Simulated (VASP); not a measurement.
# Ga3Sn (Fm-3m) in VASP: single point with LDA

Aim: the single point of Ga3Sn with LDA.

Everything below comes from runs of VASP 6.6.1. Logs are shortened: lines on timing, memory, paths and dates and some standing lists are left out, and cuts for length are marked.

## (1) The cell of the first run

The structure is cubic, space group Fm-3m (No. 225). Conventional cell: a = 6.933 Å, b = 6.933 Å, c = 6.933 Å, α = 90.00°, β = 90.00°, γ = 90.00°. Within 4.0 Å of Ga (site symmetry -43m) lie 10 Ga at 3.00 to 3.47 Å and 4 Sn at 3.00 Å. Within 4.0 Å of Ga (site symmetry m-3m) lie 8 Ga at 3.00 Å and 6 Sn at 3.47 Å. Sn (site symmetry m-3m) has 14 Ga at 3.00 to 3.47 Å within 4.0 Å.

## (2) Single point, LDA

File INCAR:

```
SYSTEM = Ga3Sn
ALGO = Normal
EDIFF = 1E-6
ENCUT = 500
GGA_COMPAT = .FALSE.
ISIF = 2
ISMEAR = -1
LASPH = .TRUE.
LCHARG = .TRUE.
LELF = .TRUE.
LREAL = .FALSE.
LVHAR = .TRUE.
LWAVE = .FALSE.
NBANDS = 34
NELM = 120
PREC = Accurate
SIGMA = 0.15
```

File KPOINTS:

```
k-points
0
G
  5 5 5
  0 0 0
```

File POSCAR:

```
Ga3Sn
1.0
    0.0000000000      3.4666295400      3.4666295400
    3.4666295400      0.0000000000      3.4666295400
    3.4666295400      3.4666295400      0.0000000000
Ga Sn
3 1
Direct
    0.2500000000      0.2500000000      0.2500000000
    0.7500000000      0.7500000000      0.7500000000
    0.5000000000      0.5000000000      0.5000000000
    0.0000000000      0.0000000000      0.0000000000
```

Potentials or basis: VASP PAW LDA potentials, release 64 (Ga_d, Sn_d).

Launch:

```bash
$ cat potpaw_LDA.64/Ga_d/POTCAR potpaw_LDA.64/Sn_d/POTCAR > POTCAR
$ mpirun -np 1 vasp_std > vasp.out
```

OUTCAR:

```text
SYSTEM = Ga3Sn
   EDIFF = 1E-6
   ENCUT = 500
   ISIF = 2
   ISMEAR = -1
   LASPH = .TRUE.
   LREAL = .FALSE.
   NELM = 120
   PREC = Accurate

 ion  position               nearest neighbor table
   1  0.250  0.250  0.250-   4 3.00   4 3.00   4 3.00   4 3.00
   2  0.750  0.750  0.750-   4 3.00   4 3.00   4 3.00   4 3.00
   3  0.500  0.500  0.500-
   4  0.000  0.000  0.000-   2 3.00   1 3.00   2 3.00   1 3.00   2 3.00   2 3.00   1 3.00   1 3.00

  LATTYP: Found a face centered cubic cell.
 ALAT       =     6.9332590800

  Lattice vectors:

 A1 = (   0.0000000000,   3.4666295400,   3.4666295400)
 A2 = (   3.4666295400,   0.0000000000,   3.4666295400)
 A3 = (   3.4666295400,   3.4666295400,   0.0000000000)

Analysis of symmetry for initial positions (statically):
=====================================================================
 Subroutine PRICEL returns:
 Original cell was already a primitive cell.

 Routine SETGRP: Setting up the symmetry group for a
 face centered cubic supercell.

 Subroutine GETGRP returns: Found 48 space group operations
 (whereof 48 operations were pure point group operations)
 out of a pool of 48 trial point group operations.

The static configuration has the point symmetry O_h .

Analysis of symmetry for dynamics (positions and initial velocities):
=====================================================================
 Subroutine PRICEL returns:
 Original cell was already a primitive cell.

 Routine SETGRP: Setting up the symmetry group for a
 face centered cubic supercell.

 Subroutine GETGRP returns: Found 48 space group operations
 (whereof 48 operations were pure point group operations)
 out of a pool of 48 trial point group operations.

The dynamic configuration has the point symmetry O_h .

 Subroutine INISYM returns: Found 48 space group operations
 (whereof 48 operations are pure point group operations),
 and found     1 'primitive' translations

----------------------------------------------------------------------------------------

                                     Primitive cell

  volume of cell :      83.3206

  direct lattice vectors                    reciprocal lattice vectors
     0.000000000  3.466629540  3.466629540    -0.144232314  0.144232314  0.144232314
     3.466629540  0.000000000  3.466629540     0.144232314 -0.144232314  0.144232314
     3.466629540  3.466629540  0.000000000     0.144232314  0.144232314 -0.144232314

  length of vectors
     4.902554511  4.902554511  4.902554511     0.249817696  0.249817696  0.249817696

  position of ions in fractional coordinates (direct lattice)
     0.250000000  0.250000000  0.250000000
     0.750000000  0.750000000  0.750000000
     0.500000000  0.500000000  0.500000000
     0.000000000  0.000000000  0.000000000

  ion indices of the primitive-cell ions
   primitive index   ion index
                 1           1
                 2           2
                 3           3
                 4           4

----------------------------------------------------------------------------------------

 KPOINTS: k-points

Automatic generation of k-mesh.
 Grid dimensions read from file:
 generate k-points for:    5    5    5

 Generating k-lattice:

  Cartesian coordinates                     Fractional coordinates (reciprocal lattice)
    -0.028846463  0.028846463  0.028846463     0.200000000  0.000000000  0.000000000
     0.028846463 -0.028846463  0.028846463     0.000000000  0.200000000  0.000000000
     0.028846463  0.028846463 -0.028846463     0.000000000  0.000000000  0.200000000

  Length of vectors
     0.049963539  0.049963539  0.049963539

  Shift w.r.t. Gamma in fractional coordinates (k-lattice)
     0.000000000  0.000000000  0.000000000

 Subroutine IBZKPT returns following result:
 ===========================================

 Found     10 irreducible k-points:

 Following reciprocal coordinates:
            Coordinates               Weight
  0.000000  0.000000  0.000000      1.000000
  0.200000  0.000000  0.000000      8.000000
  0.400000  0.000000  0.000000      8.000000
  0.200000  0.200000  0.000000      6.000000
  0.400000  0.200000  0.000000     24.000000
 -0.400000  0.200000  0.000000     24.000000
 -0.200000  0.200000  0.000000     12.000000
  0.400000  0.400000  0.000000      6.000000
 -0.400000  0.400000  0.000000     12.000000
 -0.400000  0.400000  0.200000     24.000000
   k-points           NKPTS =     10   k-points in BZ     NKDIM =     10   number of bands    NBANDS=     34
   number of dos      NEDOS =    301   number of ions     NIONS =      4
   total plane-waves  NPLWV =  46656
   dimension x,y,z NGX =    36 NGY =   36 NGZ =   36
   dimension x,y,z NGXF=    72 NGYF=   72 NGZF=   72
   ions per type =               3   1
   NGX,Y,Z   is equivalent  to a cutoff of  12.21, 12.21, 12.21 a.u.
   NGXF,Y,Z  is equivalent  to a cutoff of  24.42, 24.42, 24.42 a.u.
 SYSTEM =  Ga3Sn
   PREC   = accura    normal or accurate (medium, high low for compatibility)
   ISTART =      0    job   : 0-new  1-cont  2-samecut
   ICHARG =      2    charge: 1-file 2-atom 10-const
   ISPIN  =      1    spin polarized calculation?
   LNONCOLLINEAR =      F non collinear calculations
   LSORBIT =      F    spin-orbit coupling
   LASPH  =      T    aspherical Exc in radial PAW
   ENCUT  =  500.0 eV  36.75 Ry    6.06 a.u.   8.94  8.94  8.94*2*pi/ulx,y,z
   NELM   =    120;   NELMIN=  2; NELMDL= -5     # of ELM steps
   EDIFF  = 0.1E-05   stopping-criterion for ELM
   LREAL  =      F    real-space projection
   EDIFFG = 0.1E-04   stopping-criterion for IOM
   NSW    =      0    number of steps for IOM
   IBRION =     -1    ionic relax: 0-MD 1-quasi-New 2-CG
   NFREE  =      0    steps in history (QN), initial steepest desc. (CG)
   ISIF   =      2    stress and relaxation
   ISYM   =      2    0-nonsym 1-usesym 2-fastsym
   POTIM  = 0.5000    time-step for ionic-motion
   TEBEG  =    0.0;   TEEND  =   0.0 temperature during run
   PSTRESS=    0.0 pullay stress
   NELECT =      53.0000    total number of electrons
   NUPDOWN=      -1.0000    fix difference up-down
   EMIN   =  10.00;   EMAX   =-10.00  energy-range for DOS
   EFERMI =   0.00;   METHOD = LEGACY
   ISMEAR =    -1;   SIGMA  =   0.15  broadening in eV -4-tet -1-fermi 0-gaus
   EFERMI_NEDOS =   21; number of points for ismear=-14 and -15
   IALGO  =     38    algorithm
   IMIX   =      4    mixing-type and parameters
     AMIX     =   0.40;   BMIX     =  1.00
     AMIX_MAG =   1.60;   BMIX_MAG =  1.00
  volume/ion in A,a.u.               =      20.83       140.57
  Fermi-wavevector in a.u.,A,eV,Ry     =   1.407935  2.660612 26.970580  1.982282
  Thomas-Fermi vector in A             =   2.530144
   LORBIT       =      0    0 simple, 1 ext, 2 COOP (PROOUT), +10 PAW based schemes
   GGA     = CA    functional components
   LHFCALC =     F    Hartree Fock is set to
   AEXX    =    0.0000 exact exchange contribution
   IVDW    =     0    specifies the selected vdW correction
   LEPSILON=     F    determine dielectric tensor
   LRPA    =     F    only Hartree local field effects (RPA)
 non-spin polarized calculation
  energy-cutoff  :      500.00
  volume of cell :       83.32
 maximum number of plane-waves:      2139
   NGX = 17   NGY = 17   NGZ = 17

 number of electron      52.9999993 magnetization

 Free energy of the ion-electron system (eV)
  ---------------------------------------------------
  ext. energy  EPLUGINS =         0.00000000
  ---------------------------------------------------
  free energy    TOTEN  =       -15.11148322 eV

  energy without entropy =      -15.04173471  energy(sigma->0) =      -15.07660896

 E-fermi :   6.0290     XC(G=0): -11.1207

 val. band max:        5.9648796554   @ k =   0.0000   0.0000   0.0000
 cond. band min:       6.3206276595   @ k =   0.2000   0.0000   0.0000
 fundamental gap:      0.3557480041
 Fermi energy:         6.0289985883

 k-point     1 :       0.0000    0.0000    0.0000
  band No.  band energies     occupation
      1     -15.1554      2.00000
      2     -15.1554      2.00000
      3     -15.1554      2.00000
      4     -15.1345      2.00000
      5     -15.1345      2.00000
      6      -8.8099      2.00000
[... 26 lines left out ...]
     33       7.2321      0.00066
     34      11.4814      0.00000

 k-point     2 :       0.2000    0.0000    0.0000
  band No.  band energies     occupation
      1     -15.1555      2.00000
      2     -15.1546      2.00000
      3     -15.1546      2.00000
      4     -15.1343      2.00000
      5     -15.1343      2.00000
      6      -8.8020      2.00000
[... 26 lines left out ...]
     33       9.8192      0.00000
     34      13.0188      0.00000

 k-point     3 :       0.4000    0.0000    0.0000
  band No.  band energies     occupation
      1     -15.1556      2.00000
      2     -15.1533      2.00000
      3     -15.1533      2.00000
      4     -15.1337      2.00000
      5     -15.1337      2.00000
      6      -8.8123      2.00000
[... 26 lines left out ...]
     33      12.8412      0.00000
     34      12.8426      0.00000

 k-point     4 :       0.2000    0.2000    0.0000
  band No.  band energies     occupation
      1     -15.1567      2.00000
      2     -15.1537      2.00000
      3     -15.1537      2.00000
      4     -15.1350      2.00000
      5     -15.1335      2.00000
      6      -8.8075      2.00000
[... 26 lines left out ...]
     33       8.9285      0.00000
     34      11.9095      0.00000

 k-point     5 :       0.4000    0.2000    0.0000
  band No.  band energies     occupation
      1     -15.1567      2.00000
      2     -15.1528      2.00000
      3     -15.1523      2.00000
      4     -15.1351      2.00000
      5     -15.1328      2.00000
      6      -8.8169      2.00000
[... 26 lines left out ...]
     33      11.4750      0.00000
     34      12.5601      0.00000

 k-point     6 :      -0.4000    0.2000    0.0000
  band No.  band energies     occupation
      1     -15.1551      2.00000
      2     -15.1536      2.00000
      3     -15.1523      2.00000
      4     -15.1343      2.00000
      5     -15.1333      2.00000
      6      -8.8172      2.00000
[... 26 lines left out ...]
     33      13.0191      0.00000
     34      13.6173      0.00000

 k-point     7 :      -0.2000    0.2000    0.0000
  band No.  band energies     occupation
      1     -15.1553      2.00000
      2     -15.1537      2.00000
      3     -15.1537      2.00000
      4     -15.1342      2.00000
      5     -15.1338      2.00000
      6      -8.8208      2.00000
[... 26 lines left out ...]
     33      11.2804      0.00000
     34      11.5762      0.00000

 k-point     8 :       0.4000    0.4000    0.0000
  band No.  band energies     occupation
      1     -15.1587      2.00000
      2     -15.1509      2.00000
      3     -15.1509      2.00000
      4     -15.1364      2.00000
      5     -15.1318      2.00000
      6      -8.8157      2.00000
[... 26 lines left out ...]
     33      12.0085      0.00000
     34      12.0833      0.00000

 k-point     9 :      -0.4000    0.4000    0.0000
  band No.  band energies     occupation
      1     -15.1576      2.00000
      2     -15.1515      2.00000
      3     -15.1509      2.00000
      4     -15.1360      2.00000
      5     -15.1321      2.00000
      6      -8.8152      2.00000
[... 26 lines left out ...]
     33      12.9647      0.00000
     34      13.1736      0.00000

 k-point    10 :      -0.4000    0.4000    0.2000
  band No.  band energies     occupation
      1     -15.1559      2.00000
      2     -15.1535      2.00000
      3     -15.1510      2.00000
      4     -15.1353      2.00000
      5     -15.1326      2.00000
      6      -8.8162      2.00000
[... 26 lines left out ...]
     33      12.2917      0.00000
     34      13.8180      0.00000

------------------------ aborting loop because EDIFF is reached ----------------------------------------

  FORCE on cell =-STRESS in cart. coord.  units (eV):
  Direction    XX          YY          ZZ          XY          YZ          ZX
  --------------------------------------------------------------------------------------
  -------------------------------------------------------------------------------------
  Total       -1.2161161     -1.2161161     -1.2161161      0.0000000      0.0000000      0.0000000
  in kB      -23.3847818    -23.3847818    -23.3847818      0.0000000      0.0000000      0.0000000
  external PRESSURE =     -23.3847818 kB  Pullay stress =       0.0000000 kB

 VOLUME and BASIS-vectors are now :
 -----------------------------------------------------------------------------
  energy-cutoff  :      500.00
  volume of cell :       83.32
      direct lattice vectors                 reciprocal lattice vectors
     0.000000000  3.466629540  3.466629540    -0.144232314  0.144232314  0.144232314
     3.466629540  0.000000000  3.466629540     0.144232314 -0.144232314  0.144232314
     3.466629540  3.466629540  0.000000000     0.144232314  0.144232314 -0.144232314

 POSITION                                       TOTAL-FORCE (eV/Angst)
 -----------------------------------------------------------------------------------
      1.73331      1.73331      1.73331         0.000000      0.000000      0.000000
      5.19994      5.19994      5.19994         0.000000     -0.000000     -0.000000
      3.46663      3.46663      3.46663        -0.000000     -0.000000     -0.000000
      0.00000      0.00000      0.00000        -0.000000     -0.000000     -0.000000
 -----------------------------------------------------------------------------------
    total drift:                                0.000000      0.000000      0.000000

  FREE ENERGIE OF THE ION-ELECTRON SYSTEM (eV)
  ---------------------------------------------------
  free  energy   TOTEN  =       -15.1114832172 eV

  energy  without entropy=      -15.0417347125  energy(sigma->0) =      -15.07660896
```

Run time: 22 s. Hardware: 1 thread of Intel Xeon 8481C, shared host; peak memory 0.18 GiB.

Results:

```
Free energy            : -15.1115 eV
Pressure               : -2.3 GPa
Band gap on the k mesh : zero (an odd number of electrons rules out a gap without spin polarisation)
```

Levels at points of the mesh, in eV from the Fermi level:
| k point | band 24 | band 25 | band 26 | band 27 | band 28 | band 29 |
| --- | --- | --- | --- | --- | --- | --- |
| (0.00, 0.00, 0.00) | -0.57 | -0.57 | -0.57 | -0.06 | -0.06 | -0.06 |

Caveat: spin-orbit coupling is left out, which moves the levels of the heavy elements.

The gap in the log of VASP goes by the Fermi energy; the results here count the filled bands.